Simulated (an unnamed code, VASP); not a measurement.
**Mg2Be in VASP and in the unnamed code**

Contents of INCAR:

```
  PREC = Accurate
  ENCUT = 520
  EDIFF = 1E-6
  ISMEAR = 0
  SIGMA = 0.1
  LREAL = F
  LASPH = T
  NELM = 100
  ALGO = Normal
  ISIF = 2
  LWAVE = F
  LCHARG = F
  GGA = PE
  NBANDS = 15
```

The input KPOINTS:

```
regular mesh
0
Gamma
  6 4 4
```

Contents of POSCAR:

```
Mg2Be
1.0
    3.4464839210      0.0000000000      0.0000000000
    0.0000000000      5.5877549086      0.0000000000
    0.0000000000      0.0000000000      4.8659781712
Mg Be
4 2
Direct
    0.0000000000      0.8090000000      0.3610000000
    0.0000000000      0.1910000000      0.3610000000
    0.5000000000      0.3090000000      0.6390000000
    0.5000000000      0.6910000000      0.6390000000
    0.0000000000      0.0000000000      0.8492000000
    0.5000000000      0.5000000000      0.1508000000
```

Input for the unnamed code:

```yaml
crystal:
  lattice:
    - [3.446483921, 0.0, 0.0]
    - [0.0, 5.5877549086, 0.0]
    - [0.0, 0.0, 4.8659781712]
  atoms:
    - { symbol: Mg, position: [0.0, 0.809, 0.361] }
    - { symbol: Mg, position: [0.0, 0.191, 0.361] }
    - { symbol: Mg, position: [0.5, 0.309, 0.639] }
    - { symbol: Mg, position: [0.5, 0.691, 0.639] }
    - { symbol: Be, position: [0.0, 0.0, 0.8492] }
    - { symbol: Be, position: [0.5, 0.5, 0.1508] }
basis:
  ecutwfc: 420
kpoints:
  mp_grid: { grid: [6, 4, 4] }
hamiltonian:
  xc: pbe
scf:
  occupations: { method: gaussian, width: 0.1 }
  lower_state_search: "off"
output:
  forces: true
  stress: true
  eigenvalues: true
```

Alike in both runs: task single point; functional PBE; k mesh 6 × 4 × 4; occupations gaussian, width 0.1 eV; no spin polarisation.

```csv
,VASP,unnamed code
version,VASP 6.6.1,unnamed code
potentials or method,"VASP PAW PBE potentials, release 64 (Mg, Be)","scalar-relativistic, plane waves, PAW"
plane-wave cutoff (eV),520,420
valence electrons in the cell,12,44
```

|  | VASP | unnamed code | unnamed code less VASP |
| --- | --- | --- | --- |
| gap on the k mesh at the Fermi level (eV) | none | none | - |
| pressure (GPa) | 25.3 | 25.0 | -0.24 |
| traceless stress, the component that is largest in VASP (GPa) | -13.80 | -13.70 | +0.092 |
| rms of the force components (eV/Å) | 2.328 | 2.313 | -0.0154 |

Atom by atom the forces differ by 0.015 eV/Å (rms over components). A gap of «none» marks a metal or a gap that the smearing closes. VASP's potentials hold 12 valence electrons a cell and the unnamed code's 44, so a difference there can come from the potentials and not from the codes.

Run times:

|  | VASP | unnamed code |
| --- | --- | --- |
| wall time | not given | 4.3 s |
| run on | 1 core | 1 thread |
| processor | Intel Xeon 8259CL | Arm Neoverse V2 |
| launch command | `mpirun -np 1 vasp_std > vasp.out` | `dft run input.yaml --threads 1 --pin off --max-ram 2560MiB --backend cpu --events-out ev --progress --plain --runs-dir out` |

Each run was timed once on a shared host, so it is rough. A run may also have computed things that aren't shown. The unnamed code was a development build.
